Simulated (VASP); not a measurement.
# B (Cmcm) in VASP: a series of runs

B is run at these levels: PBEsol; tasks: single point.

All numbers are computed with VASP 6.6.1; they aren't measurements. Logs are shortened: lines on timing, memory, paths and dates and some standing lists are left out, and cuts for length are marked.

## (1) The cell of the first run

Symmetry: Cmcm, No. 63, orthorhombic system. Conventional cell: a = 6.070 Å, b = 3.977 Å, c = 3.739 Å, α = 90.00°, β = 90.00°, γ = 90.00°. Within 2.5 Å of B (site symmetry m) lie 7 B at 1.88 to 2.33 Å.

## (2) Single point, PBEsol (Ga replaced by B, lengths x 0.813, strained)

File INCAR:

```
  PREC = Accurate
  ENCUT = 520
  EDIFF = 1E-6
  ISMEAR = 0
  SIGMA = 0.1
  LREAL = False
  LASPH = True
  NELM = 80
  ALGO = Normal
  ISIF = 2
  LWAVE = False
  LCHARG = False
  GGA = PS
  NBANDS = 14
```

File KPOINTS:

```
Automatic mesh
0
Gamma
  6 6 6
```

File POSCAR:

```
B
1.0
    3.0350957233     -1.9887345898      0.0000000000
    3.0350957233      1.9887345898      0.0000000000
    0.0000000000      0.0000000000      3.7393153893
B
4
Direct
    0.9801726194      0.3291520296      0.2500000000
    0.3291520296      0.9801726194      0.7500000000
    0.0198273806      0.6708479704      0.7500000000
    0.6708479704      0.0198273806      0.2500000000
```

Potentials or basis: VASP PAW PBE potentials, release 64 (B).

Run with:

```
$ cat potpaw_PBE.64/B/POTCAR > POTCAR
$ mpirun -np 1 vasp_std > vasp.out
```

OUTCAR:

```text
PREC = Accurate
   ENCUT = 520
   EDIFF = 1E-6
   ISMEAR = 0
   LREAL = False
   LASPH = True
   NELM = 80
   ISIF = 2
   GGA = PS

 ion  position               nearest neighbor table
   1  0.980  0.329  0.250-   4 1.88
   2  0.329  0.980  0.750-   3 1.88
   3  0.020  0.671  0.750-   2 1.88
   4  0.671  0.020  0.250-   1 1.88

  LATTYP: Found a base centered orthorhombic cell.
 ALAT       =     3.9774691796
 B/A-ratio  =     1.5261441818
 C/A-ratio  =     0.9401242902

  Lattice vectors:

 A1 = (  -3.0350957233,  -1.9887345898,   0.0000000000)
 A2 = (   3.0350957233,  -1.9887345898,   0.0000000000)
 A3 = (   0.0000000000,   0.0000000000,   3.7393153893)

Analysis of symmetry for initial positions (statically):
=====================================================================
 Subroutine PRICEL returns:
 Original cell was already a primitive cell.

 Routine SETGRP: Setting up the symmetry group for a
 base centered orthorhombic supercell.

 Subroutine GETGRP returns: Found  8 space group operations
 (whereof  4 operations were pure point group operations)
 out of a pool of  8 trial point group operations.

The static configuration has the point symmetry C_2h.
 The point group associated with its full space group is D_2h.

Analysis of symmetry for dynamics (positions and initial velocities):
=====================================================================
 Subroutine PRICEL returns:
 Original cell was already a primitive cell.

 Routine SETGRP: Setting up the symmetry group for a
 base centered orthorhombic supercell.

 Subroutine GETGRP returns: Found  8 space group operations
 (whereof  4 operations were pure point group operations)
 out of a pool of  8 trial point group operations.

The dynamic configuration has the point symmetry C_2h.
 The point group associated with its full space group is D_2h.

 Subroutine INISYM returns: Found  8 space group operations
 (whereof  4 operations are pure point group operations),
 and found     1 'primitive' translations

----------------------------------------------------------------------------------------

                                     Primitive cell

  volume of cell :      45.1410

  direct lattice vectors                    reciprocal lattice vectors
     3.035095723 -1.988734590  0.000000000     0.164739450 -0.251416153  0.000000000
     3.035095723  1.988734590  0.000000000     0.164739450  0.251416153  0.000000000
     0.000000000  0.000000000  3.739315389     0.000000000  0.000000000  0.267428632

  length of vectors
     3.628618376  3.628618376  3.739315389     0.300581384  0.300581384  0.267428632

  position of ions in fractional coordinates (direct lattice)
     0.980172619  0.329152030  0.250000000
     0.329152030  0.980172619  0.750000000
     0.019827381  0.670847970  0.750000000
     0.670847970  0.019827381  0.250000000

  ion indices of the primitive-cell ions
   primitive index   ion index
                 1           1
                 2           2
                 3           3
                 4           4

----------------------------------------------------------------------------------------

 KPOINTS: Automatic mesh

Automatic generation of k-mesh.
 Grid dimensions read from file:
 generate k-points for:    6    6    6

 Generating k-lattice:

  Cartesian coordinates                     Fractional coordinates (reciprocal lattice)
     0.027456575 -0.041902692  0.000000000     0.166666667 -0.000000000  0.000000000
     0.027456575  0.041902692  0.000000000    -0.000000000  0.166666667  0.000000000
     0.000000000  0.000000000  0.044571439     0.000000000  0.000000000  0.166666667

  Length of vectors
     0.050096897  0.050096897  0.044571439

  Shift w.r.t. Gamma in fractional coordinates (k-lattice)
     0.000000000  0.000000000  0.000000000

 Subroutine IBZKPT returns following result:
 ===========================================

 Found     52 irreducible k-points:

 Following reciprocal coordinates:
            Coordinates               Weight
  0.000000  0.000000  0.000000      1.000000
  0.166667  0.000000  0.000000      4.000000
  0.333333  0.000000  0.000000      4.000000
  0.500000 -0.000000  0.000000      2.000000
  0.166667  0.166667  0.000000      2.000000
  0.333333  0.166667  0.000000      4.000000
[... 16 lines left out ...]
  0.333333  0.333333  0.166667      4.000000
  0.500000  0.333333  0.166667      8.000000
 [... further k-points ...]
   k-points           NKPTS =     52   k-points in BZ     NKDIM =     52   number of bands    NBANDS=     14
   number of dos      NEDOS =    301   number of ions     NIONS =      4
   total plane-waves  NPLWV =  21952
   dimension x,y,z NGX =    28 NGY =   28 NGZ =   28
   dimension x,y,z NGXF=    56 NGYF=   56 NGZF=   56
   ions per type =               4
   NGX,Y,Z   is equivalent  to a cutoff of  12.83, 12.83, 12.45 a.u.
   NGXF,Y,Z  is equivalent  to a cutoff of  25.66, 25.66, 24.90 a.u.
 SYSTEM =  unknown system
   PREC   = accura    normal or accurate (medium, high low for compatibility)
   ISTART =      0    job   : 0-new  1-cont  2-samecut
   ICHARG =      2    charge: 1-file 2-atom 10-const
   ISPIN  =      1    spin polarized calculation?
   LNONCOLLINEAR =      F non collinear calculations
   LSORBIT =      F    spin-orbit coupling
   LASPH  =      T    aspherical Exc in radial PAW
   ENCUT  =  520.0 eV  38.22 Ry    6.18 a.u.   6.75  6.75  6.95*2*pi/ulx,y,z
   NELM   =     80;   NELMIN=  2; NELMDL= -5     # of ELM steps
   EDIFF  = 0.1E-05   stopping-criterion for ELM
   LREAL  =      F    real-space projection
   EDIFFG = 0.1E-04   stopping-criterion for IOM
   NSW    =      0    number of steps for IOM
   IBRION =     -1    ionic relax: 0-MD 1-quasi-New 2-CG
   NFREE  =      0    steps in history (QN), initial steepest desc. (CG)
   ISIF   =      2    stress and relaxation
   ISYM   =      2    0-nonsym 1-usesym 2-fastsym
   POTIM  = 0.5000    time-step for ionic-motion
   TEBEG  =    0.0;   TEEND  =   0.0 temperature during run
   PSTRESS=    0.0 pullay stress
   NELECT =      12.0000    total number of electrons
   NUPDOWN=      -1.0000    fix difference up-down
   EMIN   =  10.00;   EMAX   =-10.00  energy-range for DOS
   EFERMI =   0.00;   METHOD = LEGACY
   ISMEAR =     0;   SIGMA  =   0.10  broadening in eV -4-tet -1-fermi 0-gaus
   EFERMI_NEDOS =   21; number of points for ismear=-14 and -15
   IALGO  =     38    algorithm
   IMIX   =      4    mixing-type and parameters
     AMIX     =   0.40;   BMIX     =  1.00
     AMIX_MAG =   1.60;   BMIX_MAG =  1.00
  volume/ion in A,a.u.               =      11.29        76.16
  Fermi-wavevector in a.u.,A,eV,Ry     =   1.052636  1.989193 15.075829  1.108042
  Thomas-Fermi vector in A             =   2.187726
   LORBIT       =      0    0 simple, 1 ext, 2 COOP (PROOUT), +10 PAW based schemes
   GGA     = PS    functional components
   LHFCALC =     F    Hartree Fock is set to
   AEXX    =    0.0000 exact exchange contribution
   IVDW    =     0    specifies the selected vdW correction
   LEPSILON=     F    determine dielectric tensor
   LRPA    =     F    only Hartree local field effects (RPA)
 non-spin polarized calculation
 Gauss-broadening in eV      SIGMA  =   0.10
  energy-cutoff  :      520.00
  volume of cell :       45.14
 maximum number of plane-waves:      1242
   NGX = 13   NGY = 13   NGZ = 13

 number of electron      12.0000000 magnetization

 Free energy of the ion-electron system (eV)
  ---------------------------------------------------
  ext. energy  EPLUGINS =         0.00000000
  ---------------------------------------------------
  free energy    TOTEN  =       -22.38791848 eV

  energy without entropy =      -22.38364182  energy(sigma->0) =      -22.38578015

 E-fermi :   3.0145     XC(G=0): -10.2078

 val. band max:        3.0097121525   @ k =   0.1667   0.0000   0.1667
 cond. band min:       3.0886779671   @ k =   0.5000   0.5000   0.0000
 fundamental gap:      0.0789658146
 Fermi energy:         3.0144715451

 k-point     1 :       0.0000    0.0000    0.0000
  band No.  band energies     occupation
      1      -9.1170      2.00000
      2      -1.1301      2.00000
      3      -0.6664      2.00000
      4       0.6427      2.00000
      5       0.9751      2.00000
      6       1.3104      2.00000
      7       3.6417      0.00000
      8       5.2915      0.00000
      9       6.8478      0.00000
     10       7.5269      0.00000
     11       8.0724      0.00000
     12       8.7514      0.00000
     13       9.0936      0.00000
     14      10.4187      0.00000

 k-point     2 :       0.1667    0.0000    0.0000
  band No.  band energies     occupation
      1      -8.8186      2.00000
      2      -1.8412      2.00000
      3      -0.8235      2.00000
      4      -0.4687      2.00000
      5       0.7012      2.00000
      6       2.9946      1.22102
      7       3.3216      0.00001
      8       5.9822      0.00000
      9       6.3270      0.00000
     10       7.1309      0.00000
     11       7.8220      0.00000
     12       9.2746      0.00000
     13       9.5042      0.00000
     14      10.3628      0.00000
[... 343 lines left out ...]
      1      -7.4893      2.00000
      2      -3.3433      2.00000
      3      -2.0233      2.00000
      4      -0.6621      2.00000
      5      -0.2400      2.00000
      6       1.9750      2.00000
      7       4.2220      0.00000
      8       5.0584      0.00000
      9       5.9558      0.00000
     10       7.0575      0.00000
     11       8.5905      0.00000
     12      10.6251      0.00000
     13      11.0291      0.00000
     14      12.2880      0.00000

 k-point    24 :       0.5000    0.3333    0.1667
  band No.  band energies     occupation
      1      -6.5858      2.00000
      2      -4.5448      2.00000
      3      -2.6735      2.00000
      4      -0.8635      2.00000
      5       0.7463      2.00000
      6       1.2935      2.00000
      7       4.2515      0.00000
      8       4.9771      0.00000
      9       6.2377      0.00000
     10       6.6781      0.00000
     11       9.3789      0.00000
     12      10.5449      0.00000
     13      11.9363      0.00000
     14      13.3329      0.00000

 [... further k-points ...]

------------------------ aborting loop because EDIFF is reached ----------------------------------------

  FORCE on cell =-STRESS in cart. coord.  units (eV):
  Direction    XX          YY          ZZ          XY          YZ          ZX
  --------------------------------------------------------------------------------------
  -------------------------------------------------------------------------------------
  Total      -14.4244158    -13.0360676    -13.7966066      0.0000000     -0.0000000      0.0000000
  in kB     -511.9617370   -462.6854817   -489.6790784      0.0000000     -0.0000000      0.0000000
  external PRESSURE =    -488.1087657 kB  Pullay stress =       0.0000000 kB

 VOLUME and BASIS-vectors are now :
 -----------------------------------------------------------------------------
  energy-cutoff  :      520.00
  volume of cell :       45.14
      direct lattice vectors                 reciprocal lattice vectors
     3.035095723 -1.988734590  0.000000000     0.164739450 -0.251416153  0.000000000
     3.035095723  1.988734590  0.000000000     0.164739450  0.251416153  0.000000000
     0.000000000  0.000000000  3.739315389     0.000000000  0.000000000  0.267428632

 POSITION                                       TOTAL-FORCE (eV/Angst)
 -----------------------------------------------------------------------------------
      3.97393     -1.29471      0.93483         0.105954     -0.561281      0.000000
      3.97393      1.29471      2.80449         0.105954      0.561281     -0.000000
      2.09627      1.29471      2.80449        -0.105954      0.561281     -0.000000
      2.09627     -1.29471      0.93483        -0.105954     -0.561281      0.000000
 -----------------------------------------------------------------------------------
    total drift:                               -0.000000     -0.000000     -0.000000

  FREE ENERGIE OF THE ION-ELECTRON SYSTEM (eV)
  ---------------------------------------------------
  free  energy   TOTEN  =       -22.3879184783 eV

  energy  without entropy=      -22.3836418194  energy(sigma->0) =      -22.38578015
```

It took 19 s on 1 thread of AMD EPYC 9755, shared host; peak memory 0.13 GiB.

What came out:

- Free energy: -22.3879 eV
- Pressure: -48.8 GPa
- Largest force: 0.571 eV/Å
- Band gap on the k mesh: zero (bands 6 and 7 overlap by 0.08 eV)

Forces on the atoms (eV/Å):
```
B    0.106 -0.561  0.000
B    0.106  0.561  0.000
B   -0.106  0.561  0.000
B   -0.106 -0.561  0.000
```

Stress tensor (GPa, compression positive):
```
-51.20   0.00   0.00
  0.00 -46.27   0.00
  0.00   0.00 -48.97
```

Levels at points of the mesh, in eV from the Fermi level:
| k point | band 4 | band 5 | band 6 | band 7 | band 8 | band 9 |
| --- | --- | --- | --- | --- | --- | --- |
| (0.00, 0.00, 0.00) | -2.37 | -2.04 | -1.70 | 0.63 | 2.28 | 3.83 |
| (0.50, 0.00, 0.00) | -2.90 | -2.02 | -0.57 | 0.14 | 0.49 | 4.51 |
| (0.50, 0.50, 0.00) | -3.88 | -1.89 | -0.39 | 0.07 | 0.83 | 2.55 |
| (0.00, 0.00, 0.50) | -1.19 | -0.97 | -0.97 | 1.27 | 1.27 | 2.69 |
| (0.50, 0.00, 0.50) | -6.49 | -2.22 | -2.22 | 2.34 | 2.34 | 5.83 |
| (0.50, 0.50, 0.50) | -6.29 | -3.01 | -3.01 | 0.26 | 0.26 | 6.95 |

Caveat: the cell differs from its parent crystal (Ga replaced by B, lengths x 0.813, strained); the cell stands under tension; the PAW data sets were made with another functional, which shifts forces and pressure a little.

## (3) Single point, PBEsol (Ga replaced by B, lengths x 0.813, strained)

File INCAR:

```
PREC = Accurate
ENCUT = 520
EDIFF = 1E-6
ISMEAR = 0
SIGMA = 0.1
LREAL = False
LASPH = True
NELM = 100
ALGO = Fast
ISIF = 2
LWAVE = False
LCHARG = False
GGA = PS
NBANDS = 14
```

File KPOINTS:

```
regular mesh
0
Gamma
  12 12 12
```

POSCAR is that of step 2.

Potentials or basis: VASP PAW PBE potentials, release 64 (B).

Run with:

```
$ cat potpaw_PBE.64/B/POTCAR > POTCAR
$ mpirun -np 1 vasp_std > vasp.out
```

It took 1.8 min on 1 thread of AMD EPYC 9755, shared host; peak memory 0.21 GiB.

The run converged. Its results:

```yaml
Free_energy: -22.3946 eV
Pressure: -48.8 GPa
Largest_force: 0.584 eV/Å
Band_gap_on_the_k_mesh: zero (bands 6 and 7 overlap by 0.43 eV)
```

Forces on the atoms (eV/Å):
```
B    0.093 -0.577  0.000
B    0.093  0.577  0.000
B   -0.093  0.577  0.000
B   -0.093 -0.577  0.000
```

Stress tensor (GPa, compression positive):
```
-51.34   0.00   0.00
  0.00 -45.54   0.00
  0.00   0.00 -49.38
```

Levels at points of the mesh, in eV from the Fermi level:
```
           k point  band 2  band 3  band 4  band 5  band 6  band 7  band 8  band 9  band 10  band 11
(0.00, 0.00, 0.00)   -4.23   -3.76   -2.46   -2.12   -1.79    0.55    2.20    3.75     4.43     4.97
(0.50, 0.00, 0.00)   -8.86   -3.69   -2.98   -2.10   -0.65    0.06    0.40    4.43     4.48     6.11
(0.50, 0.50, 0.00)   -8.41   -4.63   -3.96   -1.97   -0.48   -0.01    0.74    2.47     3.59     6.49
(0.00, 0.00, 0.50)  -10.01   -1.27   -1.27   -1.06   -1.06    1.18    1.18    2.61     2.61     5.32
(0.50, 0.00, 0.50)   -7.95   -6.57   -6.57   -2.30   -2.30    2.26    2.26    5.75     5.75     7.54
(0.50, 0.50, 0.50)   -7.44   -6.37   -6.37   -3.09   -3.09    0.17    0.17    6.87     6.87     7.36
```

Caveat: the cell differs from its parent crystal (Ga replaced by B, lengths x 0.813, strained); the stress differs along the axes, from -51 to -46 GPa; the PAW data sets were made with another functional, which shifts forces and pressure a little.

The gap in the log of VASP goes by the Fermi energy; the results here count the filled bands.